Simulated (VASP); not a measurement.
Here is a VASP 6.6.1 calculation.

The input POSCAR:

```
TiN
1.0
    0.0000000000      2.1162573850      2.1162573850
    2.1162573850      0.0000000000      2.1162573850
    2.1162573850      2.1162573850      0.0000000000
Ti N
1 1
Direct
    0.5000000000      0.5000000000      0.5000000000
    0.0000000000      0.0000000000      0.0000000000
```

File INCAR.step1:

```
ALGO     = Normal         # electronic algorithm
EDIFF    = 1E-4           # SCF threshold, eV
ENCUT    = 520            # plane-wave cutoff, eV
GGA      = PE             # functional
ISMEAR   = 0              # smearing method
ISPIN    = 2              # spin polarisation
LASPH    = True           # aspherical terms in the spheres
LCHARG   = False          # write CHGCAR
LMAXMIX  = 4              # l up to which the mixer works
LREAL    = False          # projectors in reciprocal space
LWAVE    = True           # write WAVECAR
MAGMOM   = 1 0            # initial moments
NBANDS   = 20             # bands
NELM     = 150            # most SCF steps
PREC     = Accurate       # precision mode
SIGMA    = 0.005          # smearing width, eV
```

The input INCAR.step2:

```
ALGO     = Normal         # electronic algorithm
EDIFF    = 1E-6           # SCF threshold, eV
ENCUT    = 520            # plane-wave cutoff, eV
ISIF     = 2              # what is computed and relaxed
ISMEAR   = 0              # smearing method
ISPIN    = 2              # spin polarisation
ISTART   = 1            
LASPH    = True           # aspherical terms in the spheres
LCHARG   = False          # write CHGCAR
LMAXMIX  = 4              # l up to which the mixer works
LMIXTAU  = True         
LORBIT   = 11             # projections on sites
LREAL    = False          # projectors in reciprocal space
LWAVE    = False          # write WAVECAR
MAGMOM   = 1 0            # initial moments
METAGGA  = R2SCAN         # meta-GGA
NBANDS   = 20             # bands
NELM     = 150            # most SCF steps
PREC     = Accurate       # precision mode
SIGMA    = 0.005          # smearing width, eV
```

Contents of KPOINTS:

```
k-points
0
Gamma
  14 14 14
```

Potentials or basis: VASP PAW PBE potentials, release 64 (Ti_sv, N).

Launch:

```console
$ cat potpaw_PBE.64/Ti_sv/POTCAR potpaw_PBE.64/N/POTCAR > POTCAR
$ cp INCAR.step1 INCAR
$ mpirun -np 1 vasp_std > vasp.out
$ cp INCAR.step2 INCAR
$ mpirun -np 1 vasp_std > vasp.out
```

Q: Estimate the net moment.

A: -0.01 μB per cell.

Q: Predict the pressure.

A: 1.6 GPa.

Caveat: the PAW data sets were made with another functional, which shifts forces and pressure a little.

Run time: the r2SCAN single point behind this (2 atoms in its input) needed 4 min of wall time on one MPI rank of Intel Xeon Platinum 8488C (Sapphire Rapids). The host was shared, so the time is rough.
